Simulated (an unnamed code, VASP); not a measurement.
# TiO2 in VASP and in the unnamed code

INCAR

```
PREC = Accurate
ENCUT = 520
EDIFF = 1E-7
ISMEAR = 0
SIGMA = 0.05
LREAL = F
LASPH = T
NELM = 150
ALGO = Normal
ISIF = 2
LWAVE = F
LCHARG = F
LMAXMIX = 4
LDAU = T
LDAUTYPE = 2
LDAUL = 2 -1
LDAUU = 4 0
LDAUJ = 0 0
LDAUPRINT = 1
GGA = PE
IVDW = 12
NBANDS = 19
```

The input KPOINTS:

```
regular mesh
0
Gamma
  12 12 12
```

POSCAR

```
TiO2
1.0
    1.4048430870      0.8110865344      5.1621427511
   -1.4048430870      0.8110865344      5.1621427511
    0.0000000000     -1.6221730689      5.1621427511
Ti O
1 2
Direct
    0.0000000000      0.0000000000      0.0000000000
    0.6017580785      0.6017580785      0.6017580785
    0.3982419215      0.3982419215      0.3982419215
```

Input for the unnamed code:

```yaml
crystal:
  lattice:
    - [1.404843087, 0.8110865344, 5.1621427511]
    - [-1.404843087, 0.8110865344, 5.1621427511]
    - [0.0, -1.6221730689, 5.1621427511]
  atoms:
    - { symbol: Ti, position: [0.0, 0.0, 0.0] }
    - { symbol: O, position: [0.6017580785, 0.6017580785, 0.6017580785] }
    - { symbol: O, position: [0.3982419215, 0.3982419215, 0.3982419215] }
basis:
  ecutwfc: 520.0
kpoints:
  mp_grid: { grid: [12, 12, 12] }
hamiltonian:
  xc: pbe
  pseudopotentials: { kind: paw, paw: { folder: soft_1 } }
  dispersion: d3bj
  hubbard: { sites: [{ species: Ti, l: d, u_eff: 4.0 }] }
scf:
  occupations: { method: gaussian, width: 0.05 }
output:
  forces: true
  stress: true
  eigenvalues: true
```

Alike in both runs: task single point; functional PBE; dispersion D3(BJ); k mesh 12 × 12 × 12; occupations gaussian, width 0.05 eV; no spin polarisation; Hubbard terms Ti d U = 4.0 eV.

|  | VASP | unnamed code |
| --- | --- | --- |
| version | VASP 6.6.1 | unnamed code |
| potentials or method | VASP PAW PBE potentials, release 64 (Ti_sv, O) | scalar-relativistic, plane waves, PAW |
| plane-wave cutoff (eV) | 520 | 520 |
| valence electrons in the cell | 24 | 24 |

```csv
,VASP,unnamed code,unnamed code less VASP
gap on the k mesh at the Fermi level (eV),3.42,3.34,-0.078
least direct gap on the mesh (eV),3.80,3.68,-0.122
rms of the force components (eV/Å),0.646,0.400,-0.2456
```

The programs project onto different local orbitals, so the same U acts differently, and such runs can settle in different states. Atom by atom the forces differ by 0.246 eV/Å (rms over components).

Cost of the runs:

- unnamed code: 24 s of wall time on 1 thread of an Arm Neoverse N1, started by `dft run input.yaml --threads 1 --pin off --max-ram 2048MiB --backend cpu --events-out ev --progress --plain --runs-dir out`.

Each run was timed once on a shared host, so it is rough. A time includes anything else that the run computed. The unnamed code was a development build. These times show the scale of the cost.
